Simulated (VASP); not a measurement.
**SrLi2BS4: single point with PBE**

The system is SrLi2BS4.

```
CELL_PARAMETERS angstrom
-3.17849 3.17849 3.77944
3.17849 -3.17849 3.77944
3.17849 3.17849 -3.77944
ATOMIC_POSITIONS crystal
B 0.00000 0.00000 0.00000
Sr 0.50000 0.50000 0.00000
Li 0.25000 0.75000 0.50000
Li 0.75000 0.25000 0.50000
S 0.03526 0.03526 0.41320
S 0.96474 0.37794 0.00000
S 0.62206 0.62206 0.58680
S 0.37794 0.96474 0.00000
```

- Program: VASP 6.6.1
- Task: single point
- Functional: PBE
- Potentials or basis: VASP PAW PBE potentials, release 64 (B, Sr_sv, Li_sv, S)
- Cutoff: 520 eV
- k mesh: 4 × 4 × 4
- Occupations: gaussian, width 0.15 eV
- Spin: collinear spin, zero start
- Starting moments: [0.0, 0.0, 0.0, 0.0, 0.0, 0.0, 0.0, 0.0] μB
- Dipole correction: no
- Further INCAR settings: ALGO = Normal; EDIFF = 1e-07; NBANDS = 36

```yaml
Largest_force: 2.850 eV/Å
Net_moment: 0.00 μB per cell
Valence_electrons_inside_the_program's_atomic_spheres: B 1.36; Sr 8.02; Li 2.09; S 3.69
```

Forces in eV/Å, atoms in the order of the input:
```
B    0.000  0.000  0.000
Sr   0.000  0.000  0.000
Li   0.000  0.000  0.000
Li   0.000  0.000  0.000
S   -1.675 -1.675  1.585
S   -1.675  1.675 -1.585
S    1.675  1.675  1.585
S    1.675 -1.675 -1.585
```

Levels at points of the mesh, in eV from the Fermi level:
Spin up:
| k point | band 19 | band 20 | band 21 | band 22 | band 23 | band 24 | band 25 | band 26 |
| --- | --- | --- | --- | --- | --- | --- | --- | --- |
| (0.00, 0.00, 0.00) | -0.63 | 0.02 | 0.13 | 0.13 | 3.80 | 4.34 | 5.32 | 5.38 |
| (0.50, 0.00, 0.00) | -0.90 | -0.52 | -0.22 | -0.08 | 3.24 | 4.00 | 5.06 | 5.44 |
| (0.50, 0.50, 0.00) | -0.90 | -0.76 | -0.69 | -0.09 | 3.43 | 4.28 | 4.99 | 5.31 |
| (0.50, 0.50, 0.50) | -1.33 | -0.06 | -0.06 | 0.50 | 2.37 | 4.54 | 4.54 | 4.77 |
Spin down:
```csv
k point,band 19,band 20,band 21,band 22,band 23,band 24,band 25,band 26
"(0.00, 0.00, 0.00)",-0.63,0.02,0.13,0.13,3.80,4.34,5.32,5.38
"(0.50, 0.00, 0.00)",-0.90,-0.52,-0.22,-0.08,3.24,4.00,5.06,5.44
"(0.50, 0.50, 0.00)",-0.90,-0.76,-0.69,-0.09,3.43,4.28,4.99,5.31
"(0.50, 0.50, 0.50)",-1.33,-0.06,-0.06,0.50,2.37,4.54,4.54,4.77
```

Wall time 5 min on 1 thread of Oxide Virtual Turin-like Processor, on a shared host, peak memory 0.42 GiB.

Caveat: no moment was typed at the start, so none could form; forces of over 1 eV/Å act on the atoms, so gaps and moduli don't describe the material at rest.
